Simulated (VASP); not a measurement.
# Mg3Sb2 (P-3m1) in VASP: a series of runs, part 3 of 3

VASP 6.6.1. The steps go on from the part before.

## 6. Single point, PBE

This run uses another cell than the first one, of 28.18 Å³/atom.

Contents of INCAR:

```
SYSTEM = Mg3Sb2
PREC = Accurate ; ENCUT = 600
EDIFF = 1E-6 ; ISMEAR = 0
SIGMA = 0.01 ; LREAL = .FALSE.
LASPH = .TRUE. ; NELM = 120
ALGO = Normal ; ISIF = 2
LWAVE = .FALSE. ; LCHARG = .TRUE.
GGA = PE ; LELF = .TRUE.
LVHAR = .TRUE. ; NBANDS = 16
GGA_COMPAT = .FALSE.
```

Contents of KPOINTS:

```
Automatic mesh
0
G
  12 12 6
  0 0 0
```

Contents of POSCAR:

```
Mg3Sb2
1.0
    4.5938670597      0.0000000000      0.0000000000
   -2.2969335298      3.9784055753      0.0000000000
    0.0000000000      0.0000000000      7.7107319531
Mg Sb
3 2
Direct
    0.3333333333      0.6666666667      0.6299236218
    0.6666666667      0.3333333333      0.3700763782
    0.0000000000      0.0000000000      0.0000000000
    0.3333333333      0.6666666667      0.2304309457
    0.6666666667      0.3333333333      0.7695690543
```

Potentials or basis: VASP PAW PBE potentials, release 64 (Mg, Sb).

Launch:

```bash
$ cat potpaw_PBE.64/Mg/POTCAR potpaw_PBE.64/Sb/POTCAR > POTCAR
$ mpirun -np 1 vasp_std > vasp.out
```

OUTCAR:

```text
SYSTEM = Mg3Sb2
   PREC = Accurate
   ENCUT = 600
   EDIFF = 1E-6
   ISMEAR = 0
   LREAL = .FALSE.
   LASPH = .TRUE.
   NELM = 120
   ISIF = 2
   GGA = PE

 ion  position               nearest neighbor table
   1  0.333  0.667  0.630-   5 2.86   5 2.86   5 2.86   4 3.08   2 3.32   2 3.32   2 3.32
   2  0.667  0.333  0.370-   4 2.86   4 2.86   4 2.86   5 3.08   1 3.32   1 3.32   1 3.32
   3  0.000  0.000  0.000-   4 3.19   5 3.19   4 3.19   5 3.19   5 3.19   4 3.19
   4  0.333  0.667  0.230-   2 2.86   2 2.86   2 2.86   1 3.08   3 3.19   3 3.19   3 3.19
   5  0.667  0.333  0.770-   1 2.86   1 2.86   1 2.86   2 3.08   3 3.19   3 3.19   3 3.19

  LATTYP: Found a hexagonal cell.
 ALAT       =     4.5938670597
 C/A-ratio  =     1.6784839119

  Lattice vectors:

 A1 = (   4.5938670597,   0.0000000000,   0.0000000000)
 A2 = (  -2.2969335298,   3.9784055753,   0.0000000000)
 A3 = (   0.0000000000,   0.0000000000,   7.7107319531)

Analysis of symmetry for initial positions (statically):
=====================================================================
 Subroutine PRICEL returns:
 Original cell was already a primitive cell.

 Routine SETGRP: Setting up the symmetry group for a
 hexagonal supercell.

 Subroutine GETGRP returns: Found 12 space group operations
 (whereof 12 operations were pure point group operations)
 out of a pool of 24 trial point group operations.

The static configuration has the point symmetry D_3d.

Analysis of symmetry for dynamics (positions and initial velocities):
=====================================================================
 Subroutine PRICEL returns:
 Original cell was already a primitive cell.

 Routine SETGRP: Setting up the symmetry group for a
 hexagonal supercell.

 Subroutine GETGRP returns: Found 12 space group operations
 (whereof 12 operations were pure point group operations)
 out of a pool of 24 trial point group operations.

The dynamic configuration has the point symmetry D_3d.

 Subroutine INISYM returns: Found 12 space group operations
 (whereof 12 operations are pure point group operations),
 and found     1 'primitive' translations

----------------------------------------------------------------------------------------

                                     Primitive cell

  volume of cell :     140.9234

  direct lattice vectors                    reciprocal lattice vectors
     4.593867060  0.000000000  0.000000000     0.217681528  0.125678489  0.000000000
    -2.296933530  3.978405575  0.000000000     0.000000000  0.251356977  0.000000000
     0.000000000  0.000000000  7.710731953     0.000000000  0.000000000  0.129689374

  length of vectors
     4.593867060  4.593867060  7.710731953     0.251356977  0.251356977  0.129689374

  position of ions in fractional coordinates (direct lattice)
     0.333333333  0.666666667  0.629923622
     0.666666667  0.333333333  0.370076378
     0.000000000  0.000000000  0.000000000
     0.333333333  0.666666667  0.230430946
     0.666666667  0.333333333  0.769569054

  ion indices of the primitive-cell ions
   primitive index   ion index
                 1           1
                 2           2
                 3           3
                 4           4
[... 22 lines left out ...]

 Subroutine IBZKPT returns following result:
 ===========================================

 Found    100 irreducible k-points:

 Following reciprocal coordinates:
            Coordinates               Weight
  0.000000  0.000000  0.000000      1.000000
  0.083333  0.000000  0.000000      6.000000
  0.166667 -0.000000  0.000000      6.000000
  0.250000 -0.000000  0.000000      6.000000
  0.333333  0.000000  0.000000      6.000000
  0.416667  0.000000  0.000000      6.000000
[... 16 lines left out ...]
  0.166667 -0.000000  0.166667      6.000000
  0.000000  0.166667  0.166667      6.000000
 [... further k-points ...]
   k-points           NKPTS =    100   k-points in BZ     NKDIM =    100   number of bands    NBANDS=     16
   number of dos      NEDOS =    301   number of ions     NIONS =      5
   total plane-waves  NPLWV = 102400
   dimension x,y,z NGX =    40 NGY =   40 NGZ =   64
   dimension x,y,z NGXF=    80 NGYF=   80 NGZF=  128
   ions per type =               3   2
   NGX,Y,Z   is equivalent  to a cutoff of  14.48, 14.48, 13.80 a.u.
   NGXF,Y,Z  is equivalent  to a cutoff of  28.95, 28.95, 27.60 a.u.
 SYSTEM =  Mg3Sb2
   PREC   = accura    normal or accurate (medium, high low for compatibility)
   ISTART =      0    job   : 0-new  1-cont  2-samecut
   ICHARG =      2    charge: 1-file 2-atom 10-const
   ISPIN  =      1    spin polarized calculation?
   LNONCOLLINEAR =      F non collinear calculations
   LSORBIT =      F    spin-orbit coupling
   LASPH  =      T    aspherical Exc in radial PAW
   ENCUT  =  600.0 eV  44.10 Ry    6.64 a.u.   9.18  9.18 15.40*2*pi/ulx,y,z
   NELM   =    120;   NELMIN=  2; NELMDL= -5     # of ELM steps
   EDIFF  = 0.1E-05   stopping-criterion for ELM
   LREAL  =      F    real-space projection
   EDIFFG = 0.1E-04   stopping-criterion for IOM
   NSW    =      0    number of steps for IOM
   IBRION =     -1    ionic relax: 0-MD 1-quasi-New 2-CG
   NFREE  =      0    steps in history (QN), initial steepest desc. (CG)
   ISIF   =      2    stress and relaxation
   ISYM   =      2    0-nonsym 1-usesym 2-fastsym
   POTIM  = 0.5000    time-step for ionic-motion
   TEBEG  =    0.0;   TEEND  =   0.0 temperature during run
   PSTRESS=    0.0 pullay stress
   NELECT =      16.0000    total number of electrons
   NUPDOWN=      -1.0000    fix difference up-down
   EMIN   =  10.00;   EMAX   =-10.00  energy-range for DOS
   EFERMI =   0.00;   METHOD = LEGACY
   ISMEAR =     0;   SIGMA  =   0.01  broadening in eV -4-tet -1-fermi 0-gaus
   EFERMI_NEDOS =   21; number of points for ismear=-14 and -15
   IALGO  =     38    algorithm
   IMIX   =      4    mixing-type and parameters
     AMIX     =   0.40;   BMIX     =  1.00
     AMIX_MAG =   1.60;   BMIX_MAG =  1.00
  volume/ion in A,a.u.               =      28.18       190.20
  Fermi-wavevector in a.u.,A,eV,Ry     =   0.792721  1.498026  8.549995  0.628407
  Thomas-Fermi vector in A             =   1.898515
   LORBIT       =      0    0 simple, 1 ext, 2 COOP (PROOUT), +10 PAW based schemes
   GGA     = PE    functional components
   LHFCALC =     F    Hartree Fock is set to
   AEXX    =    0.0000 exact exchange contribution
   IVDW    =     0    specifies the selected vdW correction
   LEPSILON=     F    determine dielectric tensor
   LRPA    =     F    only Hartree local field effects (RPA)
 non-spin polarized calculation
 Gauss-broadening in eV      SIGMA  =   0.01
  energy-cutoff  :      600.00
  volume of cell :      140.92
 maximum number of plane-waves:      4731
 NGX is ok and might be reduce to    40

 number of electron      16.0000000 magnetization

 Free energy of the ion-electron system (eV)
  ---------------------------------------------------
  ext. energy  EPLUGINS =         0.00000000
  ---------------------------------------------------
  free energy    TOTEN  =       -14.54545783 eV

  energy without entropy =      -14.54545783  energy(sigma->0) =      -14.54545783

 E-fermi :   3.6999     XC(G=0):  -8.5262

 val. band max:        3.6362389892   @ k =   0.0000   0.0000   0.0000
 cond. band min:       3.8539551596   @ k =   0.0000   0.4167   0.3333
 fundamental gap:      0.2177161704
 Fermi energy:         3.6998782595

 k-point     1 :       0.0000    0.0000    0.0000
  band No.  band energies     occupation
      1      -6.0676      2.00000
      2      -5.1187      2.00000
      3      -0.8535      2.00000
      4       3.0800      2.00000
      5       3.0800      2.00000
      6       3.5667      2.00000
[... 433 lines left out ...]
      3      -0.4440      2.00000
      4       1.7132      2.00000
      5       2.1408      2.00000
      6       2.7229      2.00000
[... 8 lines left out ...]
     15       7.9333      0.00000
     16       8.5607      0.00000

 [... further k-points ...]
[... 5 lines left out ...]
  --------------------------------------------------------------------------------------
  -------------------------------------------------------------------------------------
  Total       -0.7696767     -0.7696767     -3.4561968     -0.0000000      0.0000000      0.0000000
  in kB       -8.7505600     -8.7505600    -39.2939747     -0.0000000      0.0000000      0.0000000
  external PRESSURE =     -18.9316983 kB  Pullay stress =       0.0000000 kB

 VOLUME and BASIS-vectors are now :
 -----------------------------------------------------------------------------
  energy-cutoff  :      600.00
  volume of cell :      140.92
      direct lattice vectors                 reciprocal lattice vectors
     4.593867060  0.000000000  0.000000000     0.217681528  0.125678489  0.000000000
    -2.296933530  3.978405575  0.000000000     0.000000000  0.251356977  0.000000000
     0.000000000  0.000000000  7.710731953     0.000000000  0.000000000  0.129689374

 POSITION                                       TOTAL-FORCE (eV/Angst)
 -----------------------------------------------------------------------------------
     -0.00000      2.65227      4.85717         0.000000     -0.000000     -0.008641
      2.29693      1.32614      2.85356        -0.000000     -0.000000      0.008641
      0.00000      0.00000      0.00000        -0.000000      0.000000      0.000000
     -0.00000      2.65227      1.77679         0.000000      0.000000     -0.011695
      2.29693      1.32614      5.93394        -0.000000     -0.000000      0.011695
 -----------------------------------------------------------------------------------
    total drift:                               -0.000000      0.000000     -0.000000

  FREE ENERGIE OF THE ION-ELECTRON SYSTEM (eV)
  ---------------------------------------------------
  free  energy   TOTEN  =       -14.5454578314 eV

  energy  without entropy=      -14.5454578314  energy(sigma->0) =      -14.54545783
```

OSZICAR:

```text
N       E                     dE             d eps       ncg     rms          rms(c)
DAV:   1     0.464647524967E+02    0.46465E+02   -0.54484E+03  3200   0.840E+02
DAV:   2    -0.114349847515E+02   -0.57900E+02   -0.52000E+02  4096   0.114E+02
DAV:   3    -0.151418980938E+02   -0.37069E+01   -0.36609E+01  4336   0.302E+01
DAV:   4    -0.151903562483E+02   -0.48458E-01   -0.48453E-01  3744   0.400E+00
DAV:   5    -0.151912187149E+02   -0.86247E-03   -0.86246E-03  4472   0.607E-01    0.424E+00
DAV:   6    -0.146523451205E+02    0.53887E+00   -0.57079E-01  3992   0.299E+00    0.247E+00
DAV:   7    -0.145465719914E+02    0.10577E+00   -0.39219E-01  4296   0.252E+00    0.102E+00
DAV:   8    -0.145454166748E+02    0.11553E-02   -0.23449E-02  3488   0.770E-01    0.737E-02
DAV:   9    -0.145453852305E+02    0.31444E-04   -0.59793E-04  4344   0.157E-01    0.522E-02
DAV:  10    -0.145454362019E+02   -0.50971E-04   -0.75590E-05  3784   0.474E-02    0.169E-02
DAV:  11    -0.145454572896E+02   -0.21088E-04   -0.28477E-05  3624   0.257E-02    0.809E-03
DAV:  12    -0.145454578314E+02   -0.54179E-06   -0.46456E-06  4248   0.980E-03
   1 F= -.14545458E+02 E0= -.14545458E+02  d E =-.336660E-22
```

Wall time 6 min (1 thread of AMD EPYC 9755, shared host); peak memory 0.45 GiB.

What came out:

| Property | Result |
| --- | --- |
| Free energy | -14.5455 eV |
| Pressure | -1.9 GPa |
| Largest force | 0.012 eV/Å |
| Band gap on the k mesh | 0.22 eV (least direct gap 0.92 eV) |

Forces on the atoms (eV/Å):
```
Mg   0.000  0.000 -0.009
Mg   0.000  0.000  0.009
Mg   0.000  0.000  0.000
Sb   0.000  0.000 -0.012
Sb   0.000  0.000  0.012
```

Caveat: semilocal functionals underestimate gaps, and a narrow one can read as zero; spin-orbit coupling is left out, which moves the levels of the heavy elements.

## 7. Summary

```tsv
cell	gap on the mesh (eV)	pressure (GPa)	largest force (eV/Å)
a = 4.502, b = 4.502, c = 7.353 Å, angles 90.0, 90.0, 120.0°, 5 atoms, atomic positions A	0.28	1.5	0.01
a = 4.502, b = 4.502, c = 7.362 Å, angles 90.0, 90.0, 120.0°, 5 atoms, atomic positions B	0.27	1.5	0.10
a = 4.594, b = 4.594, c = 7.274 Å, angles 90.0, 90.0, 120.0°, 5 atoms, atomic positions B	0.08	0.1	0.01
a = 4.594, b = 4.594, c = 7.711 Å, angles 90.0, 90.0, 120.0°, 5 atoms, atomic positions C	0.22	-1.9	0.01
```

Alike in all rows: task single point; level PBE; potentials or basis VASP PAW PBE potentials, release 64 (Mg, Sb); no spin polarisation; k mesh 12 × 12 × 6; cutoff (eV) 600; smearing gaussian 0.01 eV.

Caveats: semilocal functionals underestimate gaps, and a narrow one can read as zero; spin-orbit coupling is left out, which moves the levels of the heavy elements.

Absolute energies hang on the potentials; compare differences alone.
